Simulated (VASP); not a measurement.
# BN (P6_3/mmc) in VASP: further runs

BN is run at these levels: r2SCAN; tasks: single point.

All numbers are computed with VASP 6.6.1; they aren't measurements. Logs are shortened: lines on timing, memory, paths and dates and some standing lists are left out, and cuts for length are marked.

## (1) The cell of the first run

It takes space group P6_3/mmc (No. 194, hexagonal). Conventional cell: a = 2.451 Å, b = 2.451 Å, c = 6.889 Å, α = 90.00°, β = 90.00°, γ = 120.00°. Within 1.9 Å of B (site symmetry -6m2) lie 3 N at 1.42 Å. N (site symmetry -6m2) has 3 B at 1.42 Å within 1.9 Å.

## (2) Single point, r2SCAN (in-plane strain -0.02, then relaxed in part)

Contents of POSCAR:

```
BN
1.0
    2.4509213715      0.0000000000      0.0000000000
   -1.2254606857      2.1225601704      0.0000000000
    0.0000000000      0.0000000000      6.8894316913
B N
2 2
Direct
    0.3333333333      0.6666666667      0.2500000000
    0.6666666667      0.3333333333      0.7500000000
    0.3333333333      0.6666666667      0.7500000000
    0.6666666667      0.3333333333      0.2500000000
```

Contents of INCAR.step1:

```
SYSTEM = BN
PREC     = Accurate       ! precision mode
ENCUT    = 660            ! plane-wave cutoff, eV
ISMEAR   = 0              ! smearing method
SIGMA    = 0.01           ! smearing width, eV
LREAL    = .FALSE.        ! projectors in reciprocal space
LASPH    = .TRUE.         ! aspherical terms in the spheres
NELM     = 120            ! most SCF steps
NBANDS   = 16             ! bands
GGA      = PE             ! functional
ALGO     = Normal         ! electronic algorithm
EDIFF    = 1E-5           ! SCF threshold, eV
LWAVE    = .TRUE.         ! write WAVECAR
LCHARG   = .FALSE.        ! write CHGCAR
GGA_COMPAT= .FALSE.
```

Contents of INCAR.step2:

```
SYSTEM = BN
PREC     = Accurate       ! precision mode
ENCUT    = 660            ! plane-wave cutoff, eV
EDIFF    = 1E-6           ! SCF threshold, eV
ISMEAR   = 0              ! smearing method
SIGMA    = 0.01           ! smearing width, eV
LREAL    = .FALSE.        ! projectors in reciprocal space
LASPH    = .TRUE.         ! aspherical terms in the spheres
NELM     = 120            ! most SCF steps
ALGO     = Normal         ! electronic algorithm
ISIF     = 2              ! what is computed and relaxed
LWAVE    = .FALSE.        ! write WAVECAR
LCHARG   = .FALSE.        ! write CHGCAR
METAGGA  = R2SCAN         ! meta-GGA
LMIXTAU  = .TRUE.       
NBANDS   = 16             ! bands
ISTART   = 1            
GGA_COMPAT= .FALSE.
```

Contents of KPOINTS:

```
regular mesh
0
G
  10 10 4
  0 0 0
```

Potentials or basis: VASP PAW PBE potentials, release 64 (B, N).

Run with:

```console
$ cat potpaw_PBE.64/B/POTCAR potpaw_PBE.64/N/POTCAR > POTCAR
$ cp INCAR.step1 INCAR
$ mpirun -np 1 vasp_std > vasp.out
$ cp INCAR.step2 INCAR
$ mpirun -np 1 vasp_std > vasp.out
```

OUTCAR:

```text
SYSTEM = BN
   PREC = Accurate
   ENCUT = 660
   EDIFF = 1E-6
   ISMEAR = 0
   LREAL = .FALSE.
   LASPH = .TRUE.
   NELM = 120
   ISIF = 2
   METAGGA = R2SCAN
   ISTART = 1

 ion  position               nearest neighbor table
   1  0.333  0.667  0.250-   4 1.42   4 1.42   4 1.42
   2  0.667  0.333  0.750-   3 1.42   3 1.42   3 1.42
   3  0.333  0.667  0.750-   2 1.42   2 1.42   2 1.42
   4  0.667  0.333  0.250-   1 1.42   1 1.42   1 1.42

  LATTYP: Found a hexagonal cell.
 ALAT       =     2.4509213715
 C/A-ratio  =     2.8109558191

  Lattice vectors:

 A1 = (   2.4509213715,   0.0000000000,   0.0000000000)
 A2 = (  -1.2254606857,   2.1225601704,   0.0000000000)
 A3 = (   0.0000000000,   0.0000000000,   6.8894316913)

Analysis of symmetry for initial positions (statically):
=====================================================================
 Subroutine PRICEL returns:
 Original cell was already a primitive cell.

 Routine SETGRP: Setting up the symmetry group for a
 hexagonal supercell.

 Subroutine GETGRP returns: Found 24 space group operations
 (whereof 12 operations were pure point group operations)
 out of a pool of 24 trial point group operations.

The static configuration has the point symmetry D_3d.
 The point group associated with its full space group is D_6h.

Analysis of symmetry for dynamics (positions and initial velocities):
=====================================================================
 Subroutine PRICEL returns:
 Original cell was already a primitive cell.

 Routine SETGRP: Setting up the symmetry group for a
 hexagonal supercell.

 Subroutine GETGRP returns: Found 24 space group operations
 (whereof 12 operations were pure point group operations)
 out of a pool of 24 trial point group operations.

The dynamic configuration has the point symmetry D_3d.
 The point group associated with its full space group is D_6h.

 Subroutine INISYM returns: Found 24 space group operations
 (whereof 12 operations are pure point group operations),
 and found     1 'primitive' translations

----------------------------------------------------------------------------------------

                                     Primitive cell

  volume of cell :      35.8404

  direct lattice vectors                    reciprocal lattice vectors
     2.450921371  0.000000000  0.000000000     0.408009825  0.235564582  0.000000000
    -1.225460686  2.122560170  0.000000000     0.000000000  0.471129165  0.000000000
     0.000000000  0.000000000  6.889431691     0.000000000  0.000000000  0.145149853

  length of vectors
     2.450921371  2.450921371  6.889431691     0.471129165  0.471129165  0.145149853

  position of ions in fractional coordinates (direct lattice)
     0.333333333  0.666666667  0.250000000
     0.666666667  0.333333333  0.750000000
     0.333333333  0.666666667  0.750000000
     0.666666667  0.333333333  0.250000000

  ion indices of the primitive-cell ions
   primitive index   ion index
                 1           1
                 2           2
                 3           3
                 4           4

----------------------------------------------------------------------------------------

 KPOINTS: regular mesh

Automatic generation of k-mesh.
 Grid dimensions read from file:
 generate k-points for:   10   10    4

 Generating k-lattice:

  Cartesian coordinates                     Fractional coordinates (reciprocal lattice)
     0.040800983  0.023556458  0.000000000     0.100000000  0.000000000  0.000000000
     0.000000000  0.047112916  0.000000000     0.000000000  0.100000000  0.000000000
     0.000000000  0.000000000  0.036287463     0.000000000  0.000000000  0.250000000

  Length of vectors
     0.047112916  0.047112916  0.036287463

  Shift w.r.t. Gamma in fractional coordinates (k-lattice)
     0.000000000  0.000000000  0.000000000

 Subroutine IBZKPT returns following result:
 ===========================================

 Found     42 irreducible k-points:

 Following reciprocal coordinates:
            Coordinates               Weight
  0.000000  0.000000  0.000000      1.000000
  0.100000 -0.000000  0.000000      6.000000
  0.200000 -0.000000  0.000000      6.000000
  0.300000 -0.000000  0.000000      6.000000
  0.400000 -0.000000  0.000000      6.000000
  0.500000 -0.000000  0.000000      3.000000
[... 16 lines left out ...]
  0.300000  0.100000  0.250000     24.000000
  0.400000  0.100000  0.250000     24.000000
 [... further k-points ...]
   k-points           NKPTS =     42   k-points in BZ     NKDIM =     42   number of bands    NBANDS=     16
   number of dos      NEDOS =    301   number of ions     NIONS =      4
   total plane-waves  NPLWV =  34560
   dimension x,y,z NGX =    24 NGY =   24 NGZ =   60
   dimension x,y,z NGXF=    48 NGYF=   48 NGZF=  120
   ions per type =               2   2
   NGX,Y,Z   is equivalent  to a cutoff of  16.28, 16.28, 14.48 a.u.
   NGXF,Y,Z  is equivalent  to a cutoff of  32.56, 32.56, 28.96 a.u.
 SYSTEM =  BN
   PREC   = accura    normal or accurate (medium, high low for compatibility)
   ISTART =      1    job   : 0-new  1-cont  2-samecut
   ICHARG =      0    charge: 1-file 2-atom 10-const
   ISPIN  =      1    spin polarized calculation?
   LNONCOLLINEAR =      F non collinear calculations
   LSORBIT =      F    spin-orbit coupling
   LASPH  =      T    aspherical Exc in radial PAW
   ENCUT  =  660.0 eV  48.51 Ry    6.96 a.u.   5.13  5.13 14.43*2*pi/ulx,y,z
   NELM   =    120;   NELMIN=  2; NELMDL=  0     # of ELM steps
   EDIFF  = 0.1E-05   stopping-criterion for ELM
   LREAL  =      F    real-space projection
   EDIFFG = 0.1E-04   stopping-criterion for IOM
   NSW    =      0    number of steps for IOM
   IBRION =     -1    ionic relax: 0-MD 1-quasi-New 2-CG
   NFREE  =      0    steps in history (QN), initial steepest desc. (CG)
   ISIF   =      2    stress and relaxation
   ISYM   =      2    0-nonsym 1-usesym 2-fastsym
   POTIM  = 0.5000    time-step for ionic-motion
   TEBEG  =    0.0;   TEEND  =   0.0 temperature during run
   PSTRESS=    0.0 pullay stress
   NELECT =      16.0000    total number of electrons
   NUPDOWN=      -1.0000    fix difference up-down
   EMIN   =  10.00;   EMAX   =-10.00  energy-range for DOS
   EFERMI =   0.00;   METHOD = LEGACY
   ISMEAR =     0;   SIGMA  =   0.01  broadening in eV -4-tet -1-fermi 0-gaus
   EFERMI_NEDOS =   21; number of points for ismear=-14 and -15
   IALGO  =     38    algorithm
   IMIX   =      4    mixing-type and parameters
     AMIX     =   0.40;   BMIX     =  1.00
     AMIX_MAG =   1.60;   BMIX_MAG =  1.00
  volume/ion in A,a.u.               =       8.96        60.47
  Fermi-wavevector in a.u.,A,eV,Ry     =   1.251192  2.364410 21.299662  1.565481
  Thomas-Fermi vector in A             =   2.385151
   LORBIT       =      0    0 simple, 1 ext, 2 COOP (PROOUT), +10 PAW based schemes
   METAGGA = R2SCAN    functional components
   LHFCALC =     F    Hartree Fock is set to
   AEXX    =    0.0000 exact exchange contribution
   IVDW    =     0    specifies the selected vdW correction
   LEPSILON=     F    determine dielectric tensor
   LRPA    =     F    only Hartree local field effects (RPA)
 non-spin polarized calculation
 Gauss-broadening in eV      SIGMA  =   0.01
  energy-cutoff  :      660.00
  volume of cell :       35.84
 maximum number of plane-waves:      1392
 NGX is ok and might be reduce to    24

 number of electron      16.0000002 magnetization

 Free energy of the ion-electron system (eV)
  ---------------------------------------------------
  ext. energy  EPLUGINS =         0.00000000
  ---------------------------------------------------
  free energy    TOTEN  =       -38.48755497 eV

  energy without entropy =      -38.48755497  energy(sigma->0) =      -38.48755497

 E-fermi :   2.0570     XC(G=0): -10.6286

 val. band max:        1.9962030315   @ k =   0.3000   0.3000   0.0000
 cond. band min:       7.0283150853   @ k =   0.5000  -0.0000   0.0000
 fundamental gap:      5.0321120538
 Fermi energy:         2.0570433204

 k-point     1 :       0.0000    0.0000    0.0000
  band No.  band energies     occupation
      1     -17.1691      2.00000
      2     -16.9565      2.00000
      3      -4.5643      2.00000
      4      -2.7788      2.00000
      5       0.7133      2.00000
      6       0.7133      2.00000
[... 8 lines left out ...]
     15      15.8355      0.00000
     16      17.0503      0.00000

 k-point     2 :       0.1000   -0.0000    0.0000
  band No.  band energies     occupation
      1     -16.9568      2.00000
      2     -16.7491      2.00000
      3      -4.2715      2.00000
      4      -2.5091      2.00000
      5      -0.1379      2.00000
      6      -0.1199      2.00000
[... 8 lines left out ...]
     15      16.2201      0.00000
     16      16.4655      0.00000

 k-point     3 :       0.2000   -0.0000    0.0000
  band No.  band energies     occupation
      1     -16.3370      2.00000
      2     -16.1444      2.00000
      3      -3.4096      2.00000
      4      -2.1813      2.00000
      5      -2.1536      2.00000
      6      -1.7238      2.00000
[... 8 lines left out ...]
     15      18.2822      0.00000
     16      18.2854      0.00000

 k-point     4 :       0.3000   -0.0000    0.0000
  band No.  band energies     occupation
      1     -15.3789      2.00000
      2     -15.2143      2.00000
      3      -4.5735      2.00000
      4      -4.5257      2.00000
      5      -2.0463      2.00000
      6      -1.5311      2.00000
[... 8 lines left out ...]
     15      19.2561      0.00000
     16      21.6085      0.00000

 k-point     5 :       0.4000   -0.0000    0.0000
  band No.  band energies     occupation
      1     -14.2951      2.00000
      2     -14.1809      2.00000
      3      -6.6327      2.00000
      4      -6.5758      2.00000
      5      -2.1725      2.00000
      6      -2.1305      2.00000
[... 8 lines left out ...]
     15      18.3272      0.00000
     16      21.7831      0.00000

 k-point     6 :       0.5000   -0.0000    0.0000
  band No.  band energies     occupation
      1     -13.7082      2.00000
      2     -13.6588      2.00000
      3      -7.5316      2.00000
      4      -7.4877      2.00000
      5      -2.3983      2.00000
      6      -2.3554      2.00000
[... 8 lines left out ...]
     15      18.3945      0.00000
     16      21.2329      0.00000
[... 267 lines left out ...]
 k-point    21 :       0.1000    0.1000    0.2500
  band No.  band energies     occupation
      1     -16.5123      2.00000
      2     -16.3726      2.00000
      3      -3.4823      2.00000
      4      -2.2893      2.00000
      5      -1.4390      2.00000
      6      -1.4271      2.00000
[... 8 lines left out ...]
     15      17.1099      0.00000
     16      17.4144      0.00000

 k-point    22 :       0.2000    0.1000    0.2500
  band No.  band energies     occupation
      1     -15.7213      2.00000
      2     -15.5965      2.00000
      3      -3.4824      2.00000
      4      -3.4609      2.00000
      5      -2.3674      2.00000
      6      -1.5882      2.00000
[... 8 lines left out ...]
     15      18.5895      0.00000
     16      19.0408      0.00000

 k-point    23 :       0.3000    0.1000    0.2500
  band No.  band energies     occupation
      1     -14.6778      2.00000
      2     -14.5792      2.00000
      3      -5.6389      2.00000
      4      -5.6030      2.00000
      5      -2.4582      2.00000
      6      -2.4274      2.00000
[... 8 lines left out ...]
     15      19.4051      0.00000
     16      21.1161      0.00000

 k-point    24 :       0.4000    0.1000    0.2500
  band No.  band energies     occupation
      1     -13.7566      2.00000
      2     -13.7048      2.00000
      3      -7.1750      2.00000
      4      -7.1384      2.00000
      5      -2.9213      2.00000
      6      -2.8885      2.00000
[... 8 lines left out ...]
     15      18.2951      0.00000
     16      20.6574      0.00000

 [... further k-points ...]

------------------------ aborting loop because EDIFF is reached ----------------------------------------

  FORCE on cell =-STRESS in cart. coord.  units (eV):
  Direction    XX          YY          ZZ          XY          YZ          ZX
  --------------------------------------------------------------------------------------
  -------------------------------------------------------------------------------------
  Total        5.4502490      5.4502490     -0.0383666      0.0000000     -0.0000000      0.0000000
  in kB      243.6431126    243.6431126     -1.7151067      0.0000000     -0.0000000      0.0000000
  external PRESSURE =     161.8570395 kB  Pullay stress =       0.0000000 kB

 VOLUME and BASIS-vectors are now :
 -----------------------------------------------------------------------------
  energy-cutoff  :      660.00
  volume of cell :       35.84
      direct lattice vectors                 reciprocal lattice vectors
     2.450921371  0.000000000  0.000000000     0.408009825  0.235564582  0.000000000
    -1.225460686  2.122560170  0.000000000     0.000000000  0.471129165  0.000000000
     0.000000000  0.000000000  6.889431691     0.000000000  0.000000000  0.145149853

 POSITION                                       TOTAL-FORCE (eV/Angst)
 -----------------------------------------------------------------------------------
     -0.00000      1.41504      1.72236         0.000000     -0.000000      0.000000
      1.22546      0.70752      5.16707        -0.000000      0.000000      0.000000
     -0.00000      1.41504      5.16707         0.000000     -0.000000      0.000000
      1.22546      0.70752      1.72236        -0.000000      0.000000      0.000000
 -----------------------------------------------------------------------------------
    total drift:                                0.000000     -0.000000      0.000000

  FREE ENERGIE OF THE ION-ELECTRON SYSTEM (eV)
  ---------------------------------------------------
  free  energy   TOTEN  =       -38.4875549658 eV

  energy  without entropy=      -38.4875549658  energy(sigma->0) =      -38.48755497
```

Wall time 2 min (1 thread of Intel Xeon 8481C, shared host); peak memory 0.19 GiB.

Results:

```yaml
Free_energy: -38.4876 eV
Pressure: 16.2 GPa
Band_gap_on_the_k_mesh: 5.03 eV (least direct gap 5.59 eV)
```

Caveat: the cell differs from its parent crystal (in-plane strain -0.02, then relaxed in part); the stress differs along the axes, from -0 to 24 GPa; the PAW data sets were made with another functional, which shifts forces and pressure a little. A k mesh can miss the band edges.

## (3) Single point, r2SCAN (in-plane strain +0.01)

Contents of POSCAR:

```
BN
1.0
    2.5259495767      0.0000000000      0.0000000000
   -1.2629747884      2.1875365021      0.0000000000
    0.0000000000      0.0000000000      6.8308866469
B N
2 2
Direct
    0.3333333333      0.6666666667      0.2500000000
    0.6666666667      0.3333333333      0.7500000000
    0.3333333333      0.6666666667      0.7500000000
    0.6666666667      0.3333333333      0.2500000000
```

Contents of INCAR.step1:

```
SYSTEM = BN
ALGO = Normal
EDIFF = 1E-5
ENCUT = 660
GGA = PE
GGA_COMPAT = .False.
ISMEAR = 0
LASPH = .True.
LCHARG = .False.
LREAL = .False.
LWAVE = .True.
NBANDS = 16
NELM = 120
PREC = Accurate
SIGMA = 0.01
```

Contents of INCAR.step2:

```
SYSTEM = BN
ALGO = Normal
EDIFF = 1E-6
ENCUT = 660
GGA_COMPAT = .False.
ISIF = 2
ISMEAR = 0
ISTART = 1
LASPH = .True.
LCHARG = .False.
LMIXTAU = .True.
LREAL = .False.
LWAVE = .False.
METAGGA = R2SCAN
NBANDS = 16
NELM = 120
PREC = Accurate
SIGMA = 0.01
```

Contents of KPOINTS:

```
k-points
0
Gamma
  10 10 4
  0 0 0
```

Potentials or basis: VASP PAW PBE potentials, release 64 (B, N).

Run with:

```console
$ cat potpaw_PBE.64/B/POTCAR potpaw_PBE.64/N/POTCAR > POTCAR
$ cp INCAR.step1 INCAR
$ mpirun -np 1 vasp_std > vasp.out
$ cp INCAR.step2 INCAR
$ mpirun -np 1 vasp_std > vasp.out
```

Run time: 1.8 min. Hardware: 1 thread of Intel Xeon 8481C, shared host; peak memory 0.2 GiB.

Results (log left out):

```yaml
Free_energy: -38.5805 eV
Pressure: -6.4 GPa
Band_gap_on_the_k_mesh: 4.84 eV (least direct gap 5.31 eV)
```

Stress tensor (GPa, compression positive):
```
-9.63  0.00  0.00
 0.00 -9.63  0.00
 0.00  0.00 -0.01
```

Levels at points of the mesh, in eV from the valence-band top:
```tsv
k point	band 4	band 5	band 6	band 7	band 8	band 9	band 10	band 11	band 12	band 13
(0.00, 0.00, 0.00)	-4.23	-1.41	-1.41	-1.38	-1.38	5.41	10.59	12.06	12.06	12.17
(0.50, 0.00, 0.00)	-9.12	-4.27	-4.22	-1.37	-0.49	4.84	6.12	9.91	10.36	13.02
(0.00, 0.00, 0.50)	-5.30	-1.39	-1.39	-1.39	-1.39	7.72	7.72	12.11	12.11	12.11
(0.50, 0.00, 0.50)	-9.15	-4.24	-4.24	-0.92	-0.92	5.27	5.27	10.31	10.31	13.98
```

Caveat: the cell differs from its parent crystal (in-plane strain +0.01); the stress differs along the axes, from -10 to -0 GPa; the PAW data sets were made with another functional, which shifts forces and pressure a little. A k mesh can miss the band edges.
